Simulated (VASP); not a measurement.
# Mg2SO2 (Periclase) in VASP: further runs

Mg2SO2 (Periclase) is run at these levels: PBE; tasks: single point.

Everything below comes from runs of VASP 6.6.1. Logs are shortened: lines on timing, memory, paths and dates and some standing lists are left out, and cuts for length are marked.

## (1) The cell of the first run

The cell holds a slab with vacuum, 5 atoms: a = 2.982 Å, b = 2.982 Å, c = 18.652 Å, α = 90.00°, β = 90.00°, γ = 60.00°.

## (2) Single point, PBE

INCAR reads:

```
PREC     = Accurate       # precision mode
ENCUT    = 520            # plane-wave cutoff, eV
EDIFF    = 1E-6           # SCF threshold, eV
ISMEAR   = 0              # smearing method
SIGMA    = 0.05           # smearing width, eV
LREAL    = False          # projectors in reciprocal space
LASPH    = True           # aspherical terms in the spheres
NELM     = 120            # most SCF steps
ALGO     = Normal         # electronic algorithm
ISIF     = 2              # what is computed and relaxed
LWAVE    = False          # write WAVECAR
LCHARG   = True           # write CHGCAR
LDIPOL   = True         
IDIPOL   = 3            
DIPOL    = 0.5 0.5 0.491
GGA      = PE             # functional
LELF     = True           # ELF
LVHAR    = True         
LVACPOTAV= True         
NBANDS   = 19             # bands
GGA_COMPAT= False        
NELMDL   = -8
```

KPOINTS reads:

```
regular mesh
0
Gamma
  5 5 1
```

POSCAR reads:

```
Mg2SO2
1.0
    2.9818692963      0.0000000000      0.0000000000
    1.4909346481      2.5823745613      0.0000000000
    0.0000000000      0.0000000000     18.6520291278
Mg O S
2 2 1
Direct
    0.0000000000      0.0000000000      0.3538489006
    0.3333333333      0.3333333333      0.4843808694
    0.6666666667      0.6666666667      0.4191148850
    1.0000000000      1.0000000000      0.5496468538
    1.0000000000      1.0000000000      0.6461510994
```

Potentials or basis: VASP PAW PBE potentials, release 64 (Mg, O, S).

The run is started by

```
cat potpaw_PBE.64/Mg/POTCAR potpaw_PBE.64/O/POTCAR potpaw_PBE.64/S/POTCAR > POTCAR
mpirun -np 1 vasp_std > vasp.out
```

OUTCAR:

```text
PREC = Accurate
   ENCUT = 520
   EDIFF = 1E-6
   ISMEAR = 0
   LREAL = False
   LASPH = True
   NELM = 120
   ISIF = 2
   GGA = PE
   NELMDL = -8

 ion  position               nearest neighbor table
   1  0.000  0.000  0.354-   3 2.11   3 2.11   3 2.11   2 2.98   2 2.98   2 2.98
   2  0.333  0.333  0.484-   3 2.11   4 2.11   3 2.11   4 2.11   4 2.11   3 2.11   1 2.98   1 2.98
                             1 2.98
   3  0.667  0.667  0.419-   2 2.11   1 2.11   2 2.11   1 2.11   1 2.11   2 2.11
   4  0.000  0.000  0.550-   5 1.80   2 2.11   2 2.11   2 2.11
   5  0.000  0.000  0.646-   4 1.80

  LATTYP: Found a hexagonal cell.
 ALAT       =     2.9818692962
 C/A-ratio  =     6.2551464450

  Lattice vectors:

 A1 = (  -1.4909346481,  -2.5823745613,   0.0000000000)
 A2 = (   2.9818692963,   0.0000000000,   0.0000000000)
 A3 = (   0.0000000000,   0.0000000000,  18.6520291278)

Analysis of symmetry for initial positions (statically):
=====================================================================
 Subroutine PRICEL returns:
 Original cell was already a primitive cell.

 Routine SETGRP: Setting up the symmetry group for a
 hexagonal supercell.

 Subroutine GETGRP returns: Found  6 space group operations
 (whereof  6 operations were pure point group operations)
 out of a pool of 24 trial point group operations.

The static configuration has the point symmetry C_3v.

Analysis of symmetry for dynamics (positions and initial velocities):
=====================================================================
 Subroutine PRICEL returns:
 Original cell was already a primitive cell.

 Routine SETGRP: Setting up the symmetry group for a
 hexagonal supercell.

 Subroutine GETGRP returns: Found  6 space group operations
 (whereof  6 operations were pure point group operations)
 out of a pool of 24 trial point group operations.

The dynamic configuration has the point symmetry C_3v.

 Subroutine INISYM returns: Found  6 space group operations
 (whereof  6 operations are pure point group operations),
 and found     1 'primitive' translations

----------------------------------------------------------------------------------------

                                     Primitive cell

  volume of cell :     143.6263

  direct lattice vectors                    reciprocal lattice vectors
     2.981869296  0.000000000  0.000000000     0.335360105 -0.193620247  0.000000000
     1.490934648  2.582374561  0.000000000     0.000000000  0.387240494  0.000000000
     0.000000000  0.000000000 18.652029128     0.000000000  0.000000000  0.053613470

  length of vectors
     2.981869296  2.981869296 18.652029128     0.387240494  0.387240494  0.053613470

  position of ions in fractional coordinates (direct lattice)
     0.000000000  0.000000000  0.353848901
     0.333333333  0.333333333  0.484380869
     0.666666667  0.666666667  0.419114885
     0.000000000  0.000000000  0.549646854
     0.000000000  0.000000000  0.646151099

  ion indices of the primitive-cell ions
   primitive index   ion index
                 1           1
                 2           2
                 3           3
                 4           4
                 5           5

----------------------------------------------------------------------------------------

 KPOINTS: regular mesh

Automatic generation of k-mesh.
 Grid dimensions read from file:
 generate k-points for:    5    5    1

 Generating k-lattice:

  Cartesian coordinates                     Fractional coordinates (reciprocal lattice)
     0.067072021 -0.038724049  0.000000000     0.200000000  0.000000000  0.000000000
     0.000000000  0.077448099  0.000000000     0.000000000  0.200000000  0.000000000
     0.000000000  0.000000000  0.053613470     0.000000000  0.000000000  1.000000000

  Length of vectors
     0.077448099  0.077448099  0.053613470

  Shift w.r.t. Gamma in fractional coordinates (k-lattice)
     0.000000000  0.000000000  0.000000000

 Subroutine IBZKPT returns following result:
 ===========================================

 Found      5 irreducible k-points:

 Following reciprocal coordinates:
            Coordinates               Weight
  0.000000  0.000000  0.000000      1.000000
  0.200000 -0.000000  0.000000      6.000000
  0.400000 -0.000000  0.000000      6.000000
  0.400000  0.200000  0.000000      6.000000
 -0.400000  0.200000  0.000000      6.000000
   k-points           NKPTS =      5   k-points in BZ     NKDIM =      5   number of bands    NBANDS=     19
   number of dos      NEDOS =    301   number of ions     NIONS =      5
   total plane-waves  NPLWV =  80640
   dimension x,y,z NGX =    24 NGY =   24 NGZ =  140
   dimension x,y,z NGXF=    48 NGYF=   48 NGZF=  280
   ions per type =               2   2   1
   NGX,Y,Z   is equivalent  to a cutoff of  13.38, 13.38, 12.48 a.u.
   NGXF,Y,Z  is equivalent  to a cutoff of  26.76, 26.76, 24.96 a.u.
 SYSTEM =  unknown system
   PREC   = accura    normal or accurate (medium, high low for compatibility)
   ISTART =      0    job   : 0-new  1-cont  2-samecut
   ICHARG =      2    charge: 1-file 2-atom 10-const
   ISPIN  =      1    spin polarized calculation?
   LNONCOLLINEAR =      F non collinear calculations
   LSORBIT =      F    spin-orbit coupling
   LASPH  =      T    aspherical Exc in radial PAW
   ENCUT  =  520.0 eV  38.22 Ry    6.18 a.u.   5.54  5.54 34.68*2*pi/ulx,y,z
   NELM   =    120;   NELMIN=  2; NELMDL= -8     # of ELM steps
   EDIFF  = 0.1E-05   stopping-criterion for ELM
   LREAL  =      F    real-space projection
   EDIFFG = 0.1E-04   stopping-criterion for IOM
   NSW    =      0    number of steps for IOM
   IBRION =     -1    ionic relax: 0-MD 1-quasi-New 2-CG
   NFREE  =      0    steps in history (QN), initial steepest desc. (CG)
   ISIF   =      2    stress and relaxation
   ISYM   =      2    0-nonsym 1-usesym 2-fastsym
   POTIM  = 0.5000    time-step for ionic-motion
   TEBEG  =    0.0;   TEEND  =   0.0 temperature during run
   PSTRESS=    0.0 pullay stress
   NELECT =      22.0000    total number of electrons
   NUPDOWN=      -1.0000    fix difference up-down
   EMIN   =  10.00;   EMAX   =-10.00  energy-range for DOS
   EFERMI =   0.00;   METHOD = LEGACY
   ISMEAR =     0;   SIGMA  =   0.05  broadening in eV -4-tet -1-fermi 0-gaus
   EFERMI_NEDOS =   21; number of points for ismear=-14 and -15
   IALGO  =     38    algorithm
   IMIX   =      4    mixing-type and parameters
     AMIX     =   0.40;   BMIX     =  1.00
     AMIX_MAG =   1.60;   BMIX_MAG =  1.00
  volume/ion in A,a.u.               =      28.73       193.85
  Fermi-wavevector in a.u.,A,eV,Ry     =   0.875933  1.655274 10.439197  0.767259
  Thomas-Fermi vector in A             =   1.995673
   LORBIT       =      0    0 simple, 1 ext, 2 COOP (PROOUT), +10 PAW based schemes
   GGA     = PE    functional components
   LHFCALC =     F    Hartree Fock is set to
   AEXX    =    0.0000 exact exchange contribution
   IVDW    =     0    specifies the selected vdW correction
   LEPSILON=     F    determine dielectric tensor
   LRPA    =     F    only Hartree local field effects (RPA)
 non-spin polarized calculation
 Gauss-broadening in eV      SIGMA  =   0.05
  energy-cutoff  :      520.00
  volume of cell :      143.63
 maximum number of plane-waves:      3921
 NGX is ok and might be reduce to    24
   NGX = 11   NGY = 11   NGZ = 69

 dipolmoment           0.000000      0.000000      0.048753 electrons x Angstroem

 number of electron      22.0000005 magnetization

 dipolmoment           0.000000      0.000000     -0.042416 electrons x Angstroem

 Free energy of the ion-electron system (eV)
  ---------------------------------------------------
  ext. energy  EPLUGINS =         0.00000000
  ---------------------------------------------------
  free energy    TOTEN  =       -23.61659585 eV

  energy without entropy =      -23.61137415  energy(sigma->0) =      -23.61398500

 E-fermi :   0.1046     XC(G=0):  -5.3713

 val. band max:        0.0558192752   @ k =   0.4000   0.2000   0.0000
 cond. band min:       0.1534459722   @ k =   0.4000  -0.0000   0.0000
 fundamental gap:      0.0976266970
 Fermi energy:         0.1046346928

 k-point     1 :       0.0000    0.0000    0.0000
  band No.  band energies     occupation
      1     -20.7604      2.00000
      2     -20.2208      2.00000
      3     -14.1339      2.00000
      4      -7.9100      2.00000
      5      -6.2928      2.00000
      6      -4.1445      2.00000
      7      -4.1445      2.00000
      8      -3.3919      2.00000
      9      -3.3919      2.00000
     10      -2.1816      2.00000
     11      -0.0262      1.99978
     12       1.4753      0.00000
     13       1.4753      0.00000
     14       2.6057      0.00000
     15       3.4960      0.00000
     16       4.5600      0.00000
     17       5.1829      0.00000
     18       6.2785      0.00000
     19       7.1560      0.00000

 k-point     2 :       0.2000   -0.0000    0.0000
  band No.  band energies     occupation
      1     -20.4802      2.00000
      2     -20.0159      2.00000
      3     -13.6254      2.00000
      4      -7.5543      2.00000
      5      -6.2471      2.00000
      6      -5.3897      2.00000
      7      -4.6433      2.00000
      8      -4.3936      2.00000
      9      -3.6228      2.00000
     10      -1.3591      2.00000
     11      -0.8426      2.00000
     12       0.6329      0.00000
     13       0.8895      0.00000
     14       3.8276      0.00000
     15       4.3554      0.00000
     16       5.5164      0.00000
     17       5.9112      0.00000
     18       7.2564      0.00000
     19       7.5591      0.00000

 k-point     3 :       0.4000   -0.0000    0.0000
  band No.  band energies     occupation
      1     -19.9711      2.00000
      2     -19.6640      2.00000
      3     -12.5210      2.00000
      4      -7.6127      2.00000
      5      -6.9778      2.00000
      6      -6.1223      2.00000
      7      -5.5632      2.00000
      8      -4.7624      2.00000
      9      -3.9756      2.00000
     10      -3.5680      2.00000
     11       0.1534      0.16740
     12       0.6189      0.00000
     13       1.6799      0.00000
     14       4.0886      0.00000
     15       5.9913      0.00000
     16       6.4441      0.00000
     17       6.9293      0.00000
     18       7.4034      0.00000
     19       7.7292      0.00000

 k-point     4 :       0.4000    0.2000    0.0000
  band No.  band energies     occupation
      1     -20.0806      2.00000
      2     -19.7314      2.00000
      3     -12.7872      2.00000
      4      -7.2634      2.00000
      5      -6.6699      2.00000
      6      -5.8617      2.00000
      7      -5.4700      2.00000
      8      -5.0719      2.00000
      9      -4.3541      2.00000
     10      -2.6188      2.00000
     11      -0.7612      2.00000
     12       0.0558      1.83263
     13       1.4606      0.00000
     14       5.3145      0.00000
     15       5.7408      0.00000
     16       6.3196      0.00000
     17       7.2106      0.00000
     18       7.7036      0.00000
     19       8.0186      0.00000

 k-point     5 :      -0.4000    0.2000    0.0000
  band No.  band energies     occupation
      1     -19.8136      2.00000
      2     -19.5438      2.00000
      3     -12.0959      2.00000
      4      -7.4520      2.00000
      5      -6.7759      2.00000
      6      -6.1510      2.00000
      7      -5.7468      2.00000
      8      -5.4436      2.00000
      9      -4.8877      2.00000
     10      -3.6034      2.00000
     11      -1.7170      2.00000
     12       1.9692      0.00000
     13       2.3513      0.00000
     14       3.5743      0.00000
     15       6.4632      0.00000
     16       7.0782      0.00000
     17       7.4126      0.00000
     18       8.4129      0.00000
     19       8.7944      0.00000

------------------------ aborting loop because EDIFF is reached ----------------------------------------

  FORCE on cell =-STRESS in cart. coord.  units (eV):
  Direction    XX          YY          ZZ          XY          YZ          ZX
  --------------------------------------------------------------------------------------
  -------------------------------------------------------------------------------------
  Total        1.8516444      1.8516444     -5.1783329     -0.0000000      0.0000000      0.0000000
  in kB       20.6554298     20.6554298    -57.7652458     -0.0000000      0.0000000      0.0000000
  external PRESSURE =      -5.4847954 kB  Pullay stress =       0.0000000 kB

 VOLUME and BASIS-vectors are now :
 -----------------------------------------------------------------------------
  energy-cutoff  :      520.00
  volume of cell :      143.63
      direct lattice vectors                 reciprocal lattice vectors
     2.981869296  0.000000000  0.000000000     0.335360105 -0.193620247  0.000000000
     1.490934648  2.582374561  0.000000000     0.000000000  0.387240494  0.000000000
     0.000000000  0.000000000 18.652029128     0.000000000  0.000000000  0.053613470

 POSITION                                       TOTAL-FORCE (eV/Angst)
 -----------------------------------------------------------------------------------
      0.00000      0.00000      6.60000        -0.000000      0.000000     -0.751925
      1.49093      0.86079      9.03469        -0.000000     -0.000000      1.687349
      2.98187      1.72158      7.81734         0.000000      0.000000      0.476698
      0.00000      0.00000     10.25203        -0.000000     -0.000000      1.236936
      0.00000      0.00000     12.05203        -0.000000      0.000000     -2.649057
 -----------------------------------------------------------------------------------
    total drift:                               -0.000000     -0.000000      0.006806

  FREE ENERGIE OF THE ION-ELECTRON SYSTEM (eV)
  ---------------------------------------------------
  free  energy   TOTEN  =       -23.6165958459 eV

  energy  without entropy=      -23.6113741500  energy(sigma->0) =      -23.61398500

 vacuum level on the upper side and lower side of the slab         3.781         4.787
```

Run time: 19 s. Hardware: 1 thread of Intel Xeon 6975P-C (Granite Rapids), shared host; peak memory 0.25 GiB.

What came out:

| Quantity | Value |
| --- | --- |
| Free energy | -23.6166 eV |
| Largest force | 2.649 eV/Å |
| Band gap on the k mesh | zero (band 11 reaches 0.15 eV, above the bottom of band 12 at 0.06 eV) |

Forces on the atoms (eV/Å):
```
Mg   0.000  0.000 -0.752
Mg   0.000  0.000  1.687
O    0.000  0.000  0.477
O    0.000  0.000  1.237
S    0.000  0.000 -2.649
```

Levels at points of the mesh, in eV from the Fermi level:
```
           k point  band 9  band 10  band 11  band 12  band 13  band 14
(0.00, 0.00, 0.00)   -3.50    -2.29    -0.13     1.37     1.37     2.50
```

Caveat: the k points lie up to 0.49 Å⁻¹ apart.

## (3) Single point, PBE

INCAR reads:

```
SYSTEM = Mg2SO2
PREC = Accurate
ENCUT = 520
EDIFF = 1E-6
ISMEAR = 0
SIGMA = 0.05
LREAL = .FALSE.
LASPH = .TRUE.
NELM = 120
ALGO = Normal
ISIF = 2
LWAVE = .FALSE.
LCHARG = .FALSE.
LDIPOL = .TRUE.
IDIPOL = 3
DIPOL = 0.5 0.5 0.486
GGA = PE
NBANDS = 19
GGA_COMPAT = .FALSE.
NELMDL = -8
```

KPOINTS reads:

```
regular mesh
0
G
  5 5 1
  0 0 0
```

POSCAR reads:

```
Mg2SO2
1.0
    2.9818692963      0.0000000000      0.0000000000
    1.4909346481      2.5823745613      0.0000000000
    0.0000000000      0.0000000000     18.6520291278
Mg O S
2 2 1
Direct
    0.0000000000      0.0000000000      0.3458068801
    0.3333333333      0.3333333333      0.4763388489
    0.6666666667      0.6666666667      0.4110728645
    1.0000000000      1.0000000000      0.5416048334
    1.0000000000      1.0000000000      0.6541931199
```

Potentials or basis: VASP PAW PBE potentials, release 64 (Mg, O, S).

The run is started by

```
cat potpaw_PBE.64/Mg/POTCAR potpaw_PBE.64/O/POTCAR potpaw_PBE.64/S/POTCAR > POTCAR
mpirun -np 1 vasp_std > vasp.out
```

Run time: 19 s. Hardware: 1 thread of Intel Xeon 6975P-C (Granite Rapids), shared host; peak memory 0.26 GiB.

Results (log left out):

```
Free energy            : -22.6056 eV
Largest force          : 3.506 eV/Å
Band gap on the k mesh : zero (band 11 reaches 0.06 eV, above the bottom of band 12 at -0.44 eV)
```

Forces in eV/Å, atoms in the order of the input:
```
Mg   0.000  0.000 -0.268
Mg   0.000  0.000  2.901
O    0.000  0.000 -0.440
O    0.000  0.000  1.313
S    0.000  0.000 -3.506
```

Levels at points of the mesh, in eV from the Fermi level:
| k point | band 9 | band 10 | band 11 | band 12 | band 13 | band 14 |
| --- | --- | --- | --- | --- | --- | --- |
| (0.00, 0.00, 0.00) | -1.28 | -1.28 | -0.40 | 1.93 | 1.93 | 2.78 |

Caveat: the k points lie up to 0.49 Å⁻¹ apart.
